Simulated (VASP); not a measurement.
# SnSO in VASP: further runs

The runs below take SnSO through single point, with PBE, r2SCAN.

All numbers are computed with VASP 6.6.1; they aren't measurements. Logs are shortened: lines on timing, memory, paths and dates and some standing lists are left out, and cuts for length are marked.

### 1 The cell of the first run

The cell holds a slab with vacuum, 3 atoms: a = 3.327 Å, b = 3.327 Å, c = 29.507 Å, α = 90.00°, β = 90.00°, γ = 120.00°.

### 2 Single point, PBE

The input, INCAR:

```
ALGO = Normal ; DIPOL = 0.5 0.5 0.305
EDIFF = 1E-6 ; ENCUT = 520
GGA = PE ; IDIPOL = 3
ISIF = 2 ; ISMEAR = -1
LASPH = T ; LCHARG = T
LDIPOL = T ; LELF = T
LREAL = F ; LVACPOTAV = T
LVHAR = T ; LWAVE = F
NBANDS = 20 ; NELM = 60
PREC = Accurate ; SIGMA = 0.02
```

The input, KPOINTS:

```
k-points
0
Gamma
  12 12 1
```

The input, POSCAR:

```
SnSO
1.0
    3.3271578012      0.0000000000      0.0000000000
   -1.6635789006      2.8814031782      0.0000000000
    0.0000000000      0.0000000000     29.5065667984
Sn O S
1 1 1
Direct
    0.3333333333      0.6666666667      0.3117137703
    0.6666666667      0.3333333333      0.3486694456
    0.6666666667      0.3333333333      0.2546673281
```

Potentials or basis: VASP PAW PBE potentials, release 64 (Sn_d, O, S).

The run is started by

```bash
cat potpaw_PBE.64/Sn_d/POTCAR potpaw_PBE.64/O/POTCAR potpaw_PBE.64/S/POTCAR > POTCAR
mpirun -np 1 vasp_std > vasp.out
```

OUTCAR:

```text
EDIFF = 1E-6
   ENCUT = 520
   GGA = PE
   ISIF = 2
   ISMEAR = -1
   LASPH = T
   LREAL = F
   NELM = 60
   PREC = Accurate

 ion  position               nearest neighbor table
   1  0.333  0.667  0.312-   2 2.21   2 2.21   2 2.21   3 2.55   3 2.55   3 2.55
   2  0.667  0.333  0.349-   1 2.21   1 2.21   1 2.21
   3  0.667  0.333  0.255-   1 2.55   1 2.55   1 2.55

  LATTYP: Found a hexagonal cell.
 ALAT       =     3.3271578012
 C/A-ratio  =     8.8684001666

  Lattice vectors:

 A1 = (   3.3271578012,   0.0000000000,   0.0000000000)
 A2 = (  -1.6635789006,   2.8814031782,   0.0000000000)
 A3 = (   0.0000000000,   0.0000000000,  29.5065667984)

Analysis of symmetry for initial positions (statically):
=====================================================================
 Subroutine PRICEL returns:
 Original cell was already a primitive cell.

 Routine SETGRP: Setting up the symmetry group for a
 hexagonal supercell.

 Subroutine GETGRP returns: Found  6 space group operations
 (whereof  6 operations were pure point group operations)
 out of a pool of 24 trial point group operations.

The static configuration has the point symmetry C_3v.

Analysis of symmetry for dynamics (positions and initial velocities):
=====================================================================
 Subroutine PRICEL returns:
 Original cell was already a primitive cell.

 Routine SETGRP: Setting up the symmetry group for a
 hexagonal supercell.

 Subroutine GETGRP returns: Found  6 space group operations
 (whereof  6 operations were pure point group operations)
 out of a pool of 24 trial point group operations.

The dynamic configuration has the point symmetry C_3v.

 Subroutine INISYM returns: Found  6 space group operations
 (whereof  6 operations are pure point group operations),
 and found     1 'primitive' translations

----------------------------------------------------------------------------------------

                                     Primitive cell

  volume of cell :     282.8760

  direct lattice vectors                    reciprocal lattice vectors
     3.327157801  0.000000000  0.000000000     0.300556830  0.173526566  0.000000000
    -1.663578901  2.881403178  0.000000000     0.000000000  0.347053133  0.000000000
     0.000000000  0.000000000 29.506566798     0.000000000  0.000000000  0.033890761

  length of vectors
     3.327157801  3.327157801 29.506566798     0.347053133  0.347053133  0.033890761

  position of ions in fractional coordinates (direct lattice)
     0.333333333  0.666666667  0.311713770
     0.666666667  0.333333333  0.348669446
     0.666666667  0.333333333  0.254667328

  ion indices of the primitive-cell ions
   primitive index   ion index
                 1           1
                 2           2
                 3           3

----------------------------------------------------------------------------------------

 KPOINTS: k-points

Automatic generation of k-mesh.
 Grid dimensions read from file:
 generate k-points for:   12   12    1

 Generating k-lattice:

  Cartesian coordinates                     Fractional coordinates (reciprocal lattice)
     0.025046402  0.014460547  0.000000000     0.083333333 -0.000000000  0.000000000
     0.000000000  0.028921094  0.000000000     0.000000000  0.083333333  0.000000000
     0.000000000  0.000000000  0.033890761     0.000000000  0.000000000  1.000000000

  Length of vectors
     0.028921094  0.028921094  0.033890761

  Shift w.r.t. Gamma in fractional coordinates (k-lattice)
     0.000000000  0.000000000  0.000000000

 Subroutine IBZKPT returns following result:
 ===========================================

 Found     19 irreducible k-points:

 Following reciprocal coordinates:
            Coordinates               Weight
  0.000000  0.000000  0.000000      1.000000
  0.083333  0.000000  0.000000      6.000000
  0.166667  0.000000  0.000000      6.000000
  0.250000  0.000000  0.000000      6.000000
  0.333333  0.000000  0.000000      6.000000
  0.416667  0.000000  0.000000      6.000000
[... 11 lines left out ...]
  0.333333  0.250000  0.000000     12.000000
  0.333333  0.333333  0.000000      2.000000
   k-points           NKPTS =     19   k-points in BZ     NKDIM =     19   number of bands    NBANDS=     20
   number of dos      NEDOS =    301   number of ions     NIONS =      3
   total plane-waves  NPLWV = 175616
   dimension x,y,z NGX =    28 NGY =   28 NGZ =  224
   dimension x,y,z NGXF=    56 NGYF=   56 NGZF=  448
   ions per type =               1   1   1
   NGX,Y,Z   is equivalent  to a cutoff of  13.99, 13.99, 12.62 a.u.
   NGXF,Y,Z  is equivalent  to a cutoff of  27.98, 27.98, 25.24 a.u.
 SYSTEM =  unknown system
   PREC   = accura    normal or accurate (medium, high low for compatibility)
   ISTART =      0    job   : 0-new  1-cont  2-samecut
   ICHARG =      2    charge: 1-file 2-atom 10-const
   ISPIN  =      1    spin polarized calculation?
   LNONCOLLINEAR =      F non collinear calculations
   LSORBIT =      F    spin-orbit coupling
   LASPH  =      T    aspherical Exc in radial PAW
   ENCUT  =  520.0 eV  38.22 Ry    6.18 a.u.   6.19  6.19 54.86*2*pi/ulx,y,z
   NELM   =     60;   NELMIN=  2; NELMDL= -5     # of ELM steps
   EDIFF  = 0.1E-05   stopping-criterion for ELM
   LREAL  =      F    real-space projection
   EDIFFG = 0.1E-04   stopping-criterion for IOM
   NSW    =      0    number of steps for IOM
   IBRION =     -1    ionic relax: 0-MD 1-quasi-New 2-CG
   NFREE  =      0    steps in history (QN), initial steepest desc. (CG)
   ISIF   =      2    stress and relaxation
   ISYM   =      2    0-nonsym 1-usesym 2-fastsym
   POTIM  = 0.5000    time-step for ionic-motion
   TEBEG  =    0.0;   TEEND  =   0.0 temperature during run
   PSTRESS=    0.0 pullay stress
   NELECT =      26.0000    total number of electrons
   NUPDOWN=      -1.0000    fix difference up-down
   EMIN   =  10.00;   EMAX   =-10.00  energy-range for DOS
   EFERMI =   0.00;   METHOD = LEGACY
   ISMEAR =    -1;   SIGMA  =   0.02  broadening in eV -4-tet -1-fermi 0-gaus
   EFERMI_NEDOS =   21; number of points for ismear=-14 and -15
   IALGO  =     38    algorithm
   IMIX   =      4    mixing-type and parameters
     AMIX     =   0.40;   BMIX     =  1.00
     AMIX_MAG =   1.60;   BMIX_MAG =  1.00
  volume/ion in A,a.u.               =      94.29       636.31
  Fermi-wavevector in a.u.,A,eV,Ry     =   0.738812  1.396152  7.426646  0.545843
  Thomas-Fermi vector in A             =   1.832824
   LORBIT       =      0    0 simple, 1 ext, 2 COOP (PROOUT), +10 PAW based schemes
   GGA     = PE    functional components
   LHFCALC =     F    Hartree Fock is set to
   AEXX    =    0.0000 exact exchange contribution
   IVDW    =     0    specifies the selected vdW correction
   LEPSILON=     F    determine dielectric tensor
   LRPA    =     F    only Hartree local field effects (RPA)
 non-spin polarized calculation
  energy-cutoff  :      520.00
  volume of cell :      282.88
 maximum number of plane-waves:      7644
 NGX is ok and might be reduce to    28
   NGX = 13   NGY = 13   NGZ =109

 dipolmoment           0.000000      0.000000     -0.008297 electrons x Angstroem

 number of electron      25.9999999 magnetization

 dipolmoment           0.000000      0.000000      0.031153 electrons x Angstroem

 Free energy of the ion-electron system (eV)
  ---------------------------------------------------
  ext. energy  EPLUGINS =         0.00000000
  ---------------------------------------------------
  free energy    TOTEN  =       -14.21037713 eV

  energy without entropy =      -14.20917447  energy(sigma->0) =      -14.20977580

 E-fermi :  -3.8369     XC(G=0):  -2.2402

 val. band max:       -3.9023974237   @ k =   0.0833   0.0000   0.0000
 cond. band min:      -3.8048355392   @ k =   0.0833   0.0000   0.0000
 fundamental gap:      0.0975618845
 Fermi energy:        -3.8368969812

 k-point     1 :       0.0000    0.0000    0.0000
  band No.  band energies     occupation
      1     -25.9085      2.00000
      2     -25.9085      2.00000
      3     -25.8587      2.00000
      4     -25.7372      2.00000
      5     -25.7372      2.00000
      6     -22.7394      2.00000
[... 12 lines left out ...]
     19       2.7688      0.00000
     20       2.7794      0.00000

 k-point     2 :       0.0833    0.0000    0.0000
  band No.  band energies     occupation
      1     -25.9274      2.00000
      2     -25.8965      2.00000
      3     -25.8446      2.00000
      4     -25.7520      2.00000
      5     -25.7393      2.00000
      6     -22.6748      2.00000
[... 12 lines left out ...]
     19       2.5611      0.00000
     20       2.9187      0.00000

 k-point     3 :       0.1667    0.0000    0.0000
  band No.  band energies     occupation
      1     -25.9721      2.00000
      2     -25.8635      2.00000
      3     -25.8234      2.00000
      4     -25.7802      2.00000
      5     -25.7449      2.00000
      6     -22.4951      2.00000
[... 12 lines left out ...]
     19       2.9545      0.00000
     20       3.2707      0.00000

 k-point     4 :       0.2500    0.0000    0.0000
  band No.  band energies     occupation
      1     -26.0323      2.00000
      2     -25.8472      2.00000
      3     -25.8179      2.00000
      4     -25.7627      2.00000
      5     -25.7527      2.00000
      6     -22.2399      2.00000
[... 314 lines left out ...]
 k-point    18 :       0.3333    0.2500    0.0000
  band No.  band energies     occupation
      1     -26.1065      2.00000
      2     -25.8735      2.00000
      3     -25.8058      2.00000
      4     -25.7909      2.00000
      5     -25.6999      2.00000
      6     -21.5696      2.00000
[... 12 lines left out ...]
     19       5.6335      0.00000
     20       5.9362      0.00000

 k-point    19 :       0.3333    0.3333    0.0000
  band No.  band energies     occupation
      1     -26.1022      2.00000
      2     -25.8597      2.00000
      3     -25.8144      2.00000
      4     -25.8025      2.00000
      5     -25.7025      2.00000
      6     -21.5280      2.00000
[... 12 lines left out ...]
     19       5.9044      0.00000
     20       6.4423      0.00000

------------------------ aborting loop because EDIFF is reached ----------------------------------------

  FORCE on cell =-STRESS in cart. coord.  units (eV):
  Direction    XX          YY          ZZ          XY          YZ          ZX
  --------------------------------------------------------------------------------------
  -------------------------------------------------------------------------------------
  Total        1.1491361      1.1491361      1.2085808     -0.0000000      0.0000000      0.0000000
  in kB        6.5085753      6.5085753      6.8452634     -0.0000000      0.0000000      0.0000000
  external PRESSURE =       6.6208047 kB  Pullay stress =       0.0000000 kB

 VOLUME and BASIS-vectors are now :
 -----------------------------------------------------------------------------
  energy-cutoff  :      520.00
  volume of cell :      282.88
      direct lattice vectors                 reciprocal lattice vectors
     3.327157801  0.000000000  0.000000000     0.300556830  0.173526566  0.000000000
    -1.663578901  2.881403178  0.000000000     0.000000000  0.347053133  0.000000000
     0.000000000  0.000000000 29.506566798     0.000000000  0.000000000  0.033890761

 POSITION                                       TOTAL-FORCE (eV/Angst)
 -----------------------------------------------------------------------------------
     -0.00000      1.92094      9.19760        -0.000000      0.000000      0.008767
      1.66358      0.96047     10.28804         0.000000     -0.000000      0.445139
      1.66358      0.96047      7.51436         0.000000      0.000000     -0.453906
 -----------------------------------------------------------------------------------
    total drift:                               -0.000000      0.000000      0.000085

  FREE ENERGIE OF THE ION-ELECTRON SYSTEM (eV)
  ---------------------------------------------------
  free  energy   TOTEN  =       -14.2103771315 eV

  energy  without entropy=      -14.2091744674  energy(sigma->0) =      -14.20977580

 vacuum level on the upper side and lower side of the slab         2.562         1.975
```

It took 5.2 min on 1 thread of Oxide Virtual Turin-like, shared host; peak memory 0.45 GiB.

What came out:

```yaml
Free_energy: -14.2104 eV
Largest_force: 0.454 eV/Å
Band_gap_on_the_k_mesh: zero (bands 13 and 14 overlap by 0.01 eV)
```

Forces on the atoms (eV/Å):
```
Sn   0.000  0.000  0.009
O    0.000  0.000  0.445
S    0.000  0.000 -0.454
```

Levels at points of the mesh, in eV from the Fermi level:
```csv
k point,band 11,band 12,band 13,band 14,band 15,band 16
"(0.00, 0.00, 0.00)",-2.07,-0.46,0.04,0.04,4.68,5.51
"(0.50, 0.00, 0.00)",-4.02,-1.15,-1.07,1.15,2.50,5.43
```

Caveat: spin-orbit coupling is left out, which moves the levels of the heavy elements.

### 3 Single point, r2SCAN

POSCAR is that of step 2.

The input, INCAR.step1:

```
SYSTEM = SnSO
PREC = Accurate
ENCUT = 520
ISMEAR = -1
SIGMA = 0.02
LREAL = .FALSE.
LASPH = .TRUE.
NELM = 60
LDIPOL = .TRUE.
IDIPOL = 3
DIPOL = 0.5 0.5 0.305
NBANDS = 20
GGA = PE
ALGO = Normal
EDIFF = 1E-4
LWAVE = .TRUE.
LCHARG = .FALSE.
```

The input, INCAR.step2:

```
SYSTEM = SnSO
PREC = Accurate
ENCUT = 520
EDIFF = 1E-6
ISMEAR = -1
SIGMA = 0.02
LREAL = .FALSE.
LASPH = .TRUE.
NELM = 60
ALGO = Normal
ISIF = 2
LWAVE = .FALSE.
LCHARG = .FALSE.
LDIPOL = .TRUE.
IDIPOL = 3
DIPOL = 0.5 0.5 0.305
METAGGA = R2SCAN
LMIXTAU = .TRUE.
NBANDS = 20
ISTART = 1
```

The input, KPOINTS:

```
regular mesh
0
G
  12 12 1
  0 0 0
```

Potentials or basis: VASP PAW PBE potentials, release 64 (Sn_d, O, S).

The run is started by

```bash
cat potpaw_PBE.64/Sn_d/POTCAR potpaw_PBE.64/O/POTCAR potpaw_PBE.64/S/POTCAR > POTCAR
cp INCAR.step1 INCAR
mpirun -np 1 vasp_std > vasp.out
cp INCAR.step2 INCAR
mpirun -np 1 vasp_std > vasp.out
```

Run time: 22 min. Hardware: 1 thread of Oxide Virtual Turin-like, shared host; peak memory 0.5 GiB.

Results (log left out):

```
Free energy            : -40.1891 eV
Largest force          : 0.090 eV/Å
Band gap on the k mesh : zero (filled and empty bands touch)
```

Forces in eV/Å, atoms in the order of the input:
```
Sn   0.000  0.000 -0.090
O    0.000  0.000  0.080
S    0.000  0.000  0.010
```

Levels at points of the mesh, in eV from the Fermi level:
```
           k point  band 10  band 11  band 12  band 13  band 14  band 15  band 16  band 17
(0.00, 0.00, 0.00)    -3.36    -2.32    -0.28     0.00     0.00     5.27     6.03     6.38
(0.50, 0.00, 0.00)    -4.74    -4.29    -1.32    -1.17     1.40     2.80     5.92     7.49
```

Caveat: the PAW data sets were made with another functional, which shifts forces and pressure a little; spin-orbit coupling is left out, which moves the levels of the heavy elements.

The gap in the log of VASP goes by the Fermi energy; the results here count the filled bands.